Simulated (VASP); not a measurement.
# O2 in VASP: notebook, part 2 of 2

VASP 6.6.1. Earlier steps stand in the parts before.

### Step 3. Single point, PBE+D4, collinear spin, ferromagnetic start

Input file INCAR:

```
PREC = Accurate
ENCUT = 520
EDIFF = 1E-6
ISMEAR = 0
SIGMA = 0.005
LREAL = False
LASPH = True
NELM = 200
ALGO = Normal
ISIF = 2
LWAVE = False
LCHARG = False
ISPIN = 2
MAGMOM = 1.1 1.1
LORBIT = 11
GGA = PE
IVDW = 13
NBANDS = 17
GGA_COMPAT = False
NELMDL = -8
```

Input file KPOINTS:

```
Automatic mesh
0
Gamma
  1 1 1
```

Input file POSCAR:

```
O
1.0
   11.6260970939      0.0000000000      0.0000000000
    0.0000000000     12.1260970939      0.0000000000
    0.0000000000      0.0000000000     12.6260970939
O
2
Direct
    0.5542115400      0.5233080100      0.5063545600
    0.4561228300      0.4905490000      0.4936489100
```

Potentials or basis: VASP PAW PBE potentials, release 64 (O).

Run with:

```
$ cat potpaw_PBE.64/O/POTCAR > POTCAR
$ mpirun -np 1 vasp_gam > vasp.out
```

OUTCAR:

```text
PREC = Accurate
   ENCUT = 520
   EDIFF = 1E-6
   ISMEAR = 0
   LREAL = False
   LASPH = True
   NELM = 200
   ISIF = 2
   ISPIN = 2
   LORBIT = 11
   GGA = PE
   IVDW = 13
   NELMDL = -8

 ion  position               nearest neighbor table
   1  0.554  0.523  0.506-   2 1.22
   2  0.456  0.491  0.494-   1 1.22

  LATTYP: Found a simple orthorhombic cell.
 ALAT       =    11.6260970939
 B/A-ratio  =     1.0430066940
 C/A-ratio  =     1.0860133880

  Lattice vectors:

 A1 = (  11.6260970939,   0.0000000000,   0.0000000000)
 A2 = (   0.0000000000,  12.1260970939,   0.0000000000)
 A3 = (   0.0000000000,   0.0000000000,  12.6260970939)

Analysis of symmetry for initial positions (statically):
=====================================================================
 Subroutine PRICEL returns:
 Original cell was already a primitive cell.

 Routine SETGRP: Setting up the symmetry group for a
 simple orthorhombic supercell.

 Subroutine GETGRP returns: Found  2 space group operations
 (whereof  1 operations were pure point group operations)
 out of a pool of  8 trial point group operations.

The static configuration has the point symmetry C_1 .
 The point group associated with its full space group is S_2 .

Analysis of symmetry for dynamics (positions and initial velocities):
=====================================================================
 Subroutine PRICEL returns:
 Original cell was already a primitive cell.

 Routine SETGRP: Setting up the symmetry group for a
 simple orthorhombic supercell.

 Subroutine GETGRP returns: Found  2 space group operations
 (whereof  1 operations were pure point group operations)
 out of a pool of  8 trial point group operations.

The dynamic configuration has the point symmetry C_1 .
 The point group associated with its full space group is S_2 .

[... 125 lines left out ...]
 NGX is ok and might be reduce to    90

 number of electron      12.0000001 magnetization       1.9999738

 Free energy of the ion-electron system (eV)
  ---------------------------------------------------
  ext. energy  EPLUGINS =         0.00000000
  ---------------------------------------------------
  free energy    TOTEN  =        -9.87623744 eV

  energy without entropy =       -9.87623744  energy(sigma->0) =       -9.87623744

 E-fermi :  -6.7386     XC(G=0):  -0.3292

 val. band max:       -6.8376817629   @ k =   0.0000   0.0000   0.0000
 cond. band min:      -4.5302014607   @ k =   0.0000   0.0000   0.0000
 fundamental gap:      2.3074803022
 Fermi energy:        -6.7385704939

 spin component 1

 k-point     1 :       0.0000    0.0000    0.0000
  band No.  band energies     occupation
      1     -32.7998      1.00000
      2     -20.5032      1.00000
      3     -13.4056      1.00000
      4     -13.3983      1.00000
      5     -13.3983      1.00000
      6      -6.8377      1.00000
[... 9 lines left out ...]
     16       1.6744      0.00000
     17       1.6915      0.00000
 Fermi energy:        -6.7385704939

 spin component 2

 k-point     1 :       0.0000    0.0000    0.0000
  band No.  band energies     occupation
      1     -31.5964      1.00000
      2     -18.7081      1.00000
      3     -12.5004      1.00000
      4     -11.5353      1.00000
      5     -11.5352      1.00000
      6      -4.5302      0.00000
[... 9 lines left out ...]
     16       1.7441      0.00000
     17       1.7680      0.00000

------------------------ aborting loop because EDIFF is reached ----------------------------------------

  DFT-D4 for vdW energy calculation

  Edisp (eV):   -0.00764

  FORCE on cell =-STRESS in cart. coord.  units (eV):
  Direction    XX          YY          ZZ          XY          YZ          ZX
  --------------------------------------------------------------------------------------
  -------------------------------------------------------------------------------------
  Total       1.14410     0.07798    -0.04409     0.42259     0.05935     0.17092
  in kB       1.02979     0.07019    -0.03969     0.38037     0.05342     0.15385
  external pressure =        0.35 kB  Pullay stress =        0.00 kB

 VOLUME and BASIS-vectors are now :
 -----------------------------------------------------------------------------
  energy-cutoff  :      520.00
  volume of cell :     1780.02
      direct lattice vectors                 reciprocal lattice vectors
    11.626097094  0.000000000  0.000000000     0.086013388  0.000000000  0.000000000
     0.000000000 12.126097094  0.000000000     0.000000000  0.082466765  0.000000000
     0.000000000  0.000000000 12.626097094     0.000000000  0.000000000  0.079201038

 POSITION                                       TOTAL-FORCE (eV/Angst)
 -----------------------------------------------------------------------------------
      6.44332      6.34568      6.39328         1.069697      0.372360      0.150906
      5.30293      5.94844      6.23286        -1.069697     -0.372360     -0.150906
 -----------------------------------------------------------------------------------
    total drift:                               -0.000030     -0.000110      0.000003

  FREE ENERGIE OF THE ION-ELECTRON SYSTEM (eV)
  ---------------------------------------------------
  free  energy   TOTEN  =        -9.8838766649 eV

  energy  without entropy=       -9.8838766649  energy(sigma->0) =       -9.88387666

 total charge

# of ion       s       p       d       tot
------------------------------------------
    1        1.612   3.298   0.000   4.910
    2        1.612   3.298   0.000   4.910
--------------------------------------------------
tot          3.223   6.596   0.000   9.819

 magnetization (x)

# of ion       s       p       d       tot
------------------------------------------
    1        0.010   0.798   0.000   0.809
    2        0.010   0.798   0.000   0.809
--------------------------------------------------
tot          0.020   1.597   0.000   1.617
```

stdout:

```text
POSCAR found type information on POSCAR O
 POSCAR found :  1 types and       2 ions
 scaLAPACK will be used
 LDA part: xc-table for (Slater+PW92), standard interpolation
 POSCAR, INCAR and KPOINTS ok, starting setup
 FFT: planning ... GRIDC
 FFT: planning ... GRID_SOFT
 FFT: planning ... GRID
 WAVECAR not read
 entering main loop
```

Run time: 6.6 min. Hardware: 1 thread of Intel Xeon (Emerald Rapids), shared host; peak memory 1.7 GiB.

Results:

| Quantity | Value |
| --- | --- |
| Free energy | -9.8839 eV |
| Largest force | 1.143 eV/Å |
| Gap between the frontier levels | 2.31 eV |
| Net moment | 2.00 μB per cell |
| Site moments | O +0.81 μB |
| Valence electrons inside the program's atomic spheres | O 4.91 |
| Dispersion energy per atom | -0.004 eV |

Forces in eV/Å, atoms in the order of the input:
```
O    1.070  0.372  0.151
O   -1.070 -0.372 -0.151
```

Caveat: the standard files for N, O and F lose accuracy on very short bonds.

### Step 4. Single point, PBEsol, collinear spin, ferromagnetic start

Input file INCAR:

```
SYSTEM = O
  ALGO = Normal
  EDIFF = 1E-6
  ENCUT = 520
  GGA = PS
  GGA_COMPAT = .FALSE.
  ISIF = 2
  ISMEAR = 0
  ISPIN = 2
  LASPH = .TRUE.
  LCHARG = .FALSE.
  LORBIT = 11
  LREAL = .FALSE.
  LWAVE = .FALSE.
  MAGMOM = 1.1 1.1
  NBANDS = 17
  NELM = 200
  NELMDL = -8
  PREC = Accurate
  SIGMA = 0.005
```

Input file KPOINTS:

```
k-points
0
G
  1 1 1
  0 0 0
```

POSCAR is that of step 3.

Potentials or basis: VASP PAW PBE potentials, release 64 (O).

Run with:

```
$ cat potpaw_PBE.64/O/POTCAR > POTCAR
$ mpirun -np 1 vasp_gam > vasp.out
```

OUTCAR:

```text
SYSTEM = O
   EDIFF = 1E-6
   ENCUT = 520
   GGA = PS
   ISIF = 2
   ISMEAR = 0
   ISPIN = 2
   LASPH = .TRUE.
   LORBIT = 11
   LREAL = .FALSE.
   NELM = 200
   NELMDL = -8
   PREC = Accurate

 ion  position               nearest neighbor table
   1  0.554  0.523  0.506-   2 1.22
   2  0.456  0.491  0.494-   1 1.22

  LATTYP: Found a simple orthorhombic cell.
 ALAT       =    11.6260970939
 B/A-ratio  =     1.0430066940
 C/A-ratio  =     1.0860133880

  Lattice vectors:

 A1 = (  11.6260970939,   0.0000000000,   0.0000000000)
 A2 = (   0.0000000000,  12.1260970939,   0.0000000000)
 A3 = (   0.0000000000,   0.0000000000,  12.6260970939)

Analysis of symmetry for initial positions (statically):
=====================================================================
 Subroutine PRICEL returns:
 Original cell was already a primitive cell.

 Routine SETGRP: Setting up the symmetry group for a
 simple orthorhombic supercell.
[... 195 lines left out ...]
      1     -31.5210      1.00000
      2     -18.5823      1.00000
      3     -12.4050      1.00000
      4     -11.5523      1.00000
      5     -11.5522      1.00000
      6      -4.5149      0.00000
[... 9 lines left out ...]
     16       1.7673      0.00000
     17       1.7910      0.00000

------------------------ aborting loop because EDIFF is reached ----------------------------------------

  FORCE on cell =-STRESS in cart. coord.  units (eV):
  Direction    XX          YY          ZZ          XY          YZ          ZX
  --------------------------------------------------------------------------------------
  -------------------------------------------------------------------------------------
  Total        0.6704300      0.0169057     -0.0574210      0.2589883      0.0363391      0.1048704
  in kB        0.6034481      0.0152167     -0.0516842      0.2331131      0.0327085      0.0943929
  external PRESSURE =       0.1889935 kB  Pullay stress =       0.0000000 kB

 VOLUME and BASIS-vectors are now :
 -----------------------------------------------------------------------------
  energy-cutoff  :      520.00
  volume of cell :     1780.02
      direct lattice vectors                 reciprocal lattice vectors
    11.626097094  0.000000000  0.000000000     0.086013388  0.000000000  0.000000000
     0.000000000 12.126097094  0.000000000     0.000000000  0.082466765  0.000000000
     0.000000000  0.000000000 12.626097094     0.000000000  0.000000000  0.079201038

 POSITION                                       TOTAL-FORCE (eV/Angst)
 -----------------------------------------------------------------------------------
      6.44332      6.34568      6.39328         0.655555      0.228102      0.092652
      5.30293      5.94844      6.23286        -0.655555     -0.228102     -0.092652
 -----------------------------------------------------------------------------------
    total drift:                               -0.000030     -0.000110      0.000003

  FREE ENERGIE OF THE ION-ELECTRON SYSTEM (eV)
  ---------------------------------------------------
  free  energy   TOTEN  =       -10.2747977712 eV

  energy  without entropy=      -10.2747977712  energy(sigma->0) =      -10.27479777

 total charge

# of ion       s       p       d       tot
------------------------------------------
    1        1.609   3.295   0.000   4.904
    2        1.609   3.295   0.000   4.904
--------------------------------------------------
tot          3.218   6.590   0.000   9.807

 magnetization (x)

# of ion       s       p       d       tot
------------------------------------------
    1        0.009   0.798   0.000   0.807
    2        0.009   0.798   0.000   0.807
--------------------------------------------------
tot          0.018   1.597   0.000   1.615
```

Wall time 4.8 min (1 thread of Intel Xeon 8481C, shared host); peak memory 1.7 GiB.

Results:

| Quantity | Value |
| --- | --- |
| Free energy | -10.2748 eV |
| Largest force | 0.700 eV/Å |
| Gap between the frontier levels | 2.26 eV |
| Net moment | 2.00 μB per cell |
| Site moments | O +0.81 μB |
| Valence electrons inside the program's atomic spheres | O 4.90 |

Forces on the atoms (eV/Å):
```
O    0.656  0.228  0.093
O   -0.656 -0.228 -0.093
```

Levels at points of the mesh, in eV from the valence-band top:
Spin up:
```tsv
k point	band 4	band 5	band 6	band 7	band 8	band 9	band 10	band 11
(0.00, 0.00, 0.00)	-6.61	-6.61	0.00	0.00	6.57	7.45	7.47	7.54
```
Spin down:
| k point | band 1 | band 2 | band 3 | band 4 | band 5 | band 6 | band 7 | band 8 | band 9 | band 10 |
| --- | --- | --- | --- | --- | --- | --- | --- | --- | --- | --- |
| (0.00, 0.00, 0.00) | -24.74 | -11.81 | -5.63 | -4.78 | -4.77 | 2.26 | 2.26 | 6.64 | 7.54 | 7.58 |

Caveat: the standard files for N, O and F lose accuracy on very short bonds; the PAW data sets were made with another functional, which shifts forces and pressure a little.

### Step 5. The runs side by side

| level | cell | gap on the mesh (eV) | moment (μB) | largest force (eV/Å) |
| --- | --- | --- | --- | --- |
| RPBE | as given, atomic positions A | 2.37 | 2.00 | 1.03 |
| PBE+D4 | as given, atomic positions B | 2.31 | 2.00 | 1.14 |
| PBEsol | as given, atomic positions B | 2.26 | 2.00 | 0.70 |

Alike in all rows: task single point; potentials or basis VASP PAW PBE potentials, release 64 (O); spin collinear, ferromagnetic start; k mesh 1 × 1 × 1; cutoff (eV) 520; smearing gaussian 0.005 eV.

Caveats: the standard files for N, O and F lose accuracy on very short bonds; the PAW data sets were made with another functional, which shifts forces and pressure a little (at least some runs).

Absolute energies hang on the potentials; compare differences alone.
